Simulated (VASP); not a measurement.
# Os (Fm-3m) in VASP: single point with r2SCAN

Aim: the single point of Os with r2SCAN.

Everything below comes from runs of VASP 6.6.1. Logs are shortened: lines on timing, memory, paths and dates and some standing lists are left out, and cuts for length are marked.

### Step 1. The cell of the first run

It takes space group Fm-3m (No. 225, cubic). The conventional cell has a = 3.820 Å, b = 3.820 Å, c = 3.820 Å, α = 90.00°, β = 90.00°, γ = 90.00°. Os (site symmetry m-3m) has 12 Os at 2.70 Å within 3.6 Å.

This isn't the form of Os at room conditions, which is hcp.

### Step 2. Single point, r2SCAN

Input file POSCAR:

```
Os
1.0
    0.0000000000      1.9101553312      1.9101553312
    1.9101553312      0.0000000000      1.9101553312
    1.9101553312      1.9101553312      0.0000000000
Os
1
Direct
    0.0000000000      0.0000000000      0.0000000000
```

Input file INCAR.step1:

```
ALGO = Normal
EDIFF = 1E-5
ENCUT = 660
GGA = PE
GGA_COMPAT = False
ISMEAR = 0
LASPH = True
LCHARG = False
LREAL = False
LWAVE = True
NBANDS = 10
NELM = 120
PREC = Accurate
SIGMA = 0.1
```

Input file INCAR.step2:

```
ALGO = Normal
EDIFF = 1E-6
ENCUT = 660
GGA_COMPAT = False
ISIF = 2
ISMEAR = 0
ISTART = 1
LASPH = True
LCHARG = True
LELF = True
LMIXTAU = True
LREAL = False
LVHAR = True
LWAVE = False
METAGGA = R2SCAN
NBANDS = 10
NELM = 120
PREC = Accurate
SIGMA = 0.1
```

Input file KPOINTS:

```
k-points
0
Gamma
  18 18 18
```

Potentials or basis: VASP PAW PBE potentials, release 64 (Os).

On the command line:

```sh
$ cat potpaw_PBE.64/Os/POTCAR > POTCAR
$ cp INCAR.step1 INCAR
$ mpirun -np 1 vasp_std > vasp.out
$ cp INCAR.step2 INCAR
$ mpirun -np 1 vasp_std > vasp.out
```

OUTCAR:

```text
EDIFF = 1E-6
   ENCUT = 660
   ISIF = 2
   ISMEAR = 0
   ISTART = 1
   LASPH = True
   LREAL = False
   METAGGA = R2SCAN
   NELM = 120
   PREC = Accurate

 ion  position               nearest neighbor table
   1  0.000  0.000  0.000-

  LATTYP: Found a face centered cubic cell.
 ALAT       =     3.8203106624

  Lattice vectors:

 A1 = (   0.0000000000,   1.9101553312,   1.9101553312)
 A2 = (   1.9101553312,   0.0000000000,   1.9101553312)
 A3 = (   1.9101553312,   1.9101553312,   0.0000000000)

Analysis of symmetry for initial positions (statically):
=====================================================================
 Subroutine PRICEL returns:
 Original cell was already a primitive cell.

 Routine SETGRP: Setting up the symmetry group for a
 face centered cubic supercell.

 Subroutine GETGRP returns: Found 48 space group operations
 (whereof 48 operations were pure point group operations)
 out of a pool of 48 trial point group operations.

The static configuration has the point symmetry O_h .

Analysis of symmetry for dynamics (positions and initial velocities):
=====================================================================
 Subroutine PRICEL returns:
 Original cell was already a primitive cell.

 Routine SETGRP: Setting up the symmetry group for a
 face centered cubic supercell.

 Subroutine GETGRP returns: Found 48 space group operations
 (whereof 48 operations were pure point group operations)
 out of a pool of 48 trial point group operations.

The dynamic configuration has the point symmetry O_h .

 Subroutine INISYM returns: Found 48 space group operations
 (whereof 48 operations are pure point group operations),
 and found     1 'primitive' translations

----------------------------------------------------------------------------------------

                                     Primitive cell

  volume of cell :      13.9391

  direct lattice vectors                    reciprocal lattice vectors
     0.000000000  1.910155331  1.910155331    -0.261758817  0.261758817  0.261758817
     1.910155331  0.000000000  1.910155331     0.261758817 -0.261758817  0.261758817
     1.910155331  1.910155331  0.000000000     0.261758817  0.261758817 -0.261758817

  length of vectors
     2.701367576  2.701367576  2.701367576     0.453379571  0.453379571  0.453379571

  position of ions in fractional coordinates (direct lattice)
     0.000000000  0.000000000  0.000000000

  ion indices of the primitive-cell ions
   primitive index   ion index
                 1           1

----------------------------------------------------------------------------------------

 KPOINTS: k-points

Automatic generation of k-mesh.
 Grid dimensions read from file:
 generate k-points for:   18   18   18

 Generating k-lattice:

  Cartesian coordinates                     Fractional coordinates (reciprocal lattice)
    -0.014542157  0.014542157  0.014542157     0.055555556  0.000000000  0.000000000
     0.014542157 -0.014542157  0.014542157     0.000000000  0.055555556  0.000000000
     0.014542157  0.014542157 -0.014542157     0.000000000  0.000000000  0.055555556

  Length of vectors
     0.025187754  0.025187754  0.025187754

  Shift w.r.t. Gamma in fractional coordinates (k-lattice)
     0.000000000  0.000000000  0.000000000

 Subroutine IBZKPT returns following result:
 ===========================================

 Found    195 irreducible k-points:

 Following reciprocal coordinates:
            Coordinates               Weight
  0.000000  0.000000  0.000000      1.000000
  0.055556  0.000000  0.000000      8.000000
  0.111111  0.000000  0.000000      8.000000
  0.166667  0.000000  0.000000      8.000000
  0.222222  0.000000  0.000000      8.000000
  0.277778  0.000000  0.000000      8.000000
[... 16 lines left out ...]
 -0.277778  0.055556  0.000000     24.000000
 -0.222222  0.055556  0.000000     24.000000
 [... further k-points ...]
   k-points           NKPTS =    195   k-points in BZ     NKDIM =    195   number of bands    NBANDS=     10
   number of dos      NEDOS =    301   number of ions     NIONS =      1
   total plane-waves  NPLWV =  13824
   dimension x,y,z NGX =    24 NGY =   24 NGZ =   24
   dimension x,y,z NGXF=    48 NGYF=   48 NGZF=   48
   ions per type =               1
   NGX,Y,Z   is equivalent  to a cutoff of  14.77, 14.77, 14.77 a.u.
   NGXF,Y,Z  is equivalent  to a cutoff of  29.54, 29.54, 29.54 a.u.
 SYSTEM =  unknown system
   PREC   = accura    normal or accurate (medium, high low for compatibility)
   ISTART =      1    job   : 0-new  1-cont  2-samecut
   ICHARG =      0    charge: 1-file 2-atom 10-const
   ISPIN  =      1    spin polarized calculation?
   LNONCOLLINEAR =      F non collinear calculations
   LSORBIT =      F    spin-orbit coupling
   LASPH  =      T    aspherical Exc in radial PAW
   ENCUT  =  660.0 eV  48.51 Ry    6.96 a.u.   5.66  5.66  5.66*2*pi/ulx,y,z
   NELM   =    120;   NELMIN=  2; NELMDL=  0     # of ELM steps
   EDIFF  = 0.1E-05   stopping-criterion for ELM
   LREAL  =      F    real-space projection
   EDIFFG = 0.1E-04   stopping-criterion for IOM
   NSW    =      0    number of steps for IOM
   IBRION =     -1    ionic relax: 0-MD 1-quasi-New 2-CG
   NFREE  =      0    steps in history (QN), initial steepest desc. (CG)
   ISIF   =      2    stress and relaxation
   ISYM   =      2    0-nonsym 1-usesym 2-fastsym
   POTIM  = 0.5000    time-step for ionic-motion
   TEBEG  =    0.0;   TEEND  =   0.0 temperature during run
   PSTRESS=    0.0 pullay stress
   NELECT =       8.0000    total number of electrons
   NUPDOWN=      -1.0000    fix difference up-down
   EMIN   =  10.00;   EMAX   =-10.00  energy-range for DOS
   EFERMI =   0.00;   METHOD = LEGACY
   ISMEAR =     0;   SIGMA  =   0.10  broadening in eV -4-tet -1-fermi 0-gaus
   EFERMI_NEDOS =   21; number of points for ismear=-14 and -15
   IALGO  =     38    algorithm
   IMIX   =      4    mixing-type and parameters
     AMIX     =   0.40;   BMIX     =  1.00
     AMIX_MAG =   1.60;   BMIX_MAG =  1.00
  volume/ion in A,a.u.               =      13.94        94.07
  Fermi-wavevector in a.u.,A,eV,Ry     =   1.360482  2.570938 25.183178  1.850911
  Thomas-Fermi vector in A             =   2.487140
   LORBIT       =      0    0 simple, 1 ext, 2 COOP (PROOUT), +10 PAW based schemes
   METAGGA = R2SCAN    functional components
   LHFCALC =     F    Hartree Fock is set to
   AEXX    =    0.0000 exact exchange contribution
   IVDW    =     0    specifies the selected vdW correction
   LEPSILON=     F    determine dielectric tensor
   LRPA    =     F    only Hartree local field effects (RPA)
 non-spin polarized calculation
 Gauss-broadening in eV      SIGMA  =   0.10
  energy-cutoff  :      660.00
  volume of cell :       13.94
 maximum number of plane-waves:       553
   NGX = 11   NGY = 11   NGZ = 11

 number of electron       8.0000000 magnetization

 Free energy of the ion-electron system (eV)
  ---------------------------------------------------
  ext. energy  EPLUGINS =         0.00000000
  ---------------------------------------------------
  free energy    TOTEN  =       -52.85400263 eV

  energy without entropy =      -52.85036845  energy(sigma->0) =      -52.85218554

 E-fermi :   9.1441     XC(G=0): -15.4117

 val. band max:        9.1010255678   @ k =  -0.2778   0.1667   0.0000
 cond. band min:       9.1646213384   @ k =  -0.2222   0.2778   0.0556
 fundamental gap:      0.0635957705
 Fermi energy:         9.1440578265

 k-point     1 :       0.0000    0.0000    0.0000
  band No.  band energies     occupation
      1      -2.1510      2.00000
      2       6.0593      2.00000
      3       6.0593      2.00000
      4       6.0593      2.00000
      5       9.2329      0.20918
      6       9.2329      0.20918
      7      24.1242      0.00000
      8      30.3147      0.00000
      9      30.3147      0.00000
     10      30.3147      0.00000

 k-point     2 :       0.0556    0.0000    0.0000
  band No.  band energies     occupation
      1      -1.9984      2.00000
      2       5.9642      2.00000
      3       6.1291      2.00000
      4       6.1291      2.00000
      5       9.1815      0.59675
      6       9.1815      0.59675
      7      24.4099      0.00000
      8      29.5288      0.00000
      9      30.5843      0.00000
     10      30.5843      0.00000

 k-point     3 :       0.1111    0.0000    0.0000
  band No.  band energies     occupation
      1      -1.5576      2.00000
      2       5.7202      2.00000
      3       6.3114      2.00000
      4       6.3114      2.00000
      5       9.0681      1.71736
      6       9.0681      1.71736
      7      25.1921      0.00000
      8      28.0420      0.00000
      9      31.3699      0.00000
     10      31.3699      0.00000

 k-point     4 :       0.1667    0.0000    0.0000
  band No.  band energies     occupation
      1      -0.8861      2.00000
      2       5.4401      2.00000
      3       6.5129      2.00000
      4       6.5129      2.00000
      5       9.0176      1.92630
      6       9.0176      1.92630
      7      25.9242      0.00000
      8      26.8806      0.00000
      9      32.6076      0.00000
     10      32.6076      0.00000
[... 222 lines left out ...]
 k-point    22 :      -0.3333    0.0556    0.0000
  band No.  band energies     occupation
      1       1.1837      2.00000
      2       6.1125      2.00000
      3       6.2789      2.00000
      4       6.3777      2.00000
      5      10.1921      0.00000
      6      11.2564      0.00000
      7      21.7344      0.00000
      8      25.7451      0.00000
      9      32.0371      0.00000
     10      34.2368      0.00000

 k-point    23 :      -0.2778    0.0556    0.0000
  band No.  band energies     occupation
      1       0.8869      2.00000
      2       5.5235      2.00000
      3       6.3620      2.00000
      4       6.5034      2.00000
      5       9.4342      0.00004
      6      10.5324      0.00000
      7      23.2004      0.00000
      8      27.1409      0.00000
      9      33.2939      0.00000
     10      34.7693      0.00000

 k-point    24 :      -0.2222    0.0556    0.0000
  band No.  band energies     occupation
      1       0.2759      2.00000
      2       5.1787      2.00000
      3       6.5549      2.00000
      4       6.6762      2.00000
      5       8.8473      1.99997
      6       9.8875      0.00000
      7      24.5615      0.00000
      8      27.7824      0.00000
      9      33.2537      0.00000
     10      34.5767      0.00000

 [... further k-points ...]

------------------------ aborting loop because EDIFF is reached ----------------------------------------

  FORCE on cell =-STRESS in cart. coord.  units (eV):
  Direction    XX          YY          ZZ          XY          YZ          ZX
  --------------------------------------------------------------------------------------
  -------------------------------------------------------------------------------------
  Total        0.4492626      0.4492626      0.4492626     -0.0000000      0.0000000     -0.0000000
  in kB       51.6386382     51.6386382     51.6386382     -0.0000000      0.0000000     -0.0000000
  external PRESSURE =      51.6386382 kB  Pullay stress =       0.0000000 kB

 VOLUME and BASIS-vectors are now :
 -----------------------------------------------------------------------------
  energy-cutoff  :      660.00
  volume of cell :       13.94
      direct lattice vectors                 reciprocal lattice vectors
     0.000000000  1.910155331  1.910155331    -0.261758817  0.261758817  0.261758817
     1.910155331  0.000000000  1.910155331     0.261758817 -0.261758817  0.261758817
     1.910155331  1.910155331  0.000000000     0.261758817  0.261758817 -0.261758817

 POSITION                                       TOTAL-FORCE (eV/Angst)
 -----------------------------------------------------------------------------------
      0.00000      0.00000      0.00000         0.000000      0.000000      0.000000
 -----------------------------------------------------------------------------------
    total drift:                               -0.000000      0.000000      0.000000

  FREE ENERGIE OF THE ION-ELECTRON SYSTEM (eV)
  ---------------------------------------------------
  free  energy   TOTEN  =       -52.8540026265 eV

  energy  without entropy=      -52.8503684478  energy(sigma->0) =      -52.85218554
```

Wall time 81 s (1 thread of Intel Xeon (Emerald Rapids), shared host); peak memory 0.18 GiB.

What came out:

```yaml
Free_energy: -52.8540 eV
Pressure: 5.2 GPa
Band_gap_on_the_k_mesh: zero (bands 4 and 5 overlap by 3.99 eV)
```

Caveat: the cell stands under pressure; the PAW data sets were made with another functional, which shifts forces and pressure a little; spin-orbit coupling is left out, which moves the levels of the heavy elements.

The gap in the log of VASP goes by the Fermi energy; the results here count the filled bands.